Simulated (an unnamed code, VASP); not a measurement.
**Ti3Ge2: VASP beside the unnamed code**

```xyz
5
Lattice="4.2541 0.0000 0.0000 -2.1270 3.6841 0.0000 0.0000 0.0000 5.1906" Properties=species:S:1:pos:R:3 pbc="T T T"
Ti    0.0000    0.0000    0.0000
Ti    0.0000    2.4561    1.8163
Ti    2.1270    1.2280    3.3743
Ge    0.0000    2.4561    4.3576
Ge    2.1270    1.2280    0.8330
```

Change from the starting cell: species swapped into the Al3Cu2 type (P-3m1, No. 164).

Alike in both runs: task relaxation of cell and atoms; functional PBE; k mesh 6 × 6 × 4; occupations gaussian, width 0.1 eV; no spin polarisation.

|  | VASP | unnamed code |
| --- | --- | --- |
| version | VASP 6.6.1 | unnamed code |
| potentials or method | VASP PAW PBE potentials, release 64 (Ti_sv, Ge_d) | scalar-relativistic, plane waves, PAW |
| plane-wave cutoff (eV) | 600 | 420 |
| valence electrons in the cell | 64 | 64 |

|  | VASP | unnamed code | unnamed code less VASP |
| --- | --- | --- | --- |
| gap on the k mesh at the Fermi level, each at its own relaxed structure (eV) | none | none | - |
| relaxed volume (Å³/atom) | 18.06 | 18.08 | +0.021 |
| relaxed length of the cell vector where the two differ most in proportion (Å) | 5.254 | 5.260 | +0.0066 |

A gap of «none» marks a metal or a gap that the smearing closes.

How long it took:

- unnamed code: 122 s of wall time on 1 thread of an AMD EPYC (Zen 3), started by `dft run input.yaml --threads 1 --pin off --max-ram 2560MiB --backend cpu --events-out ev --progress --plain --runs-dir out`.

Each run was timed once on a shared host, so it is rough. The unnamed code's time covers its whole relaxation, of 10 steps. The unnamed code was a development build. These times show the scale of the cost.
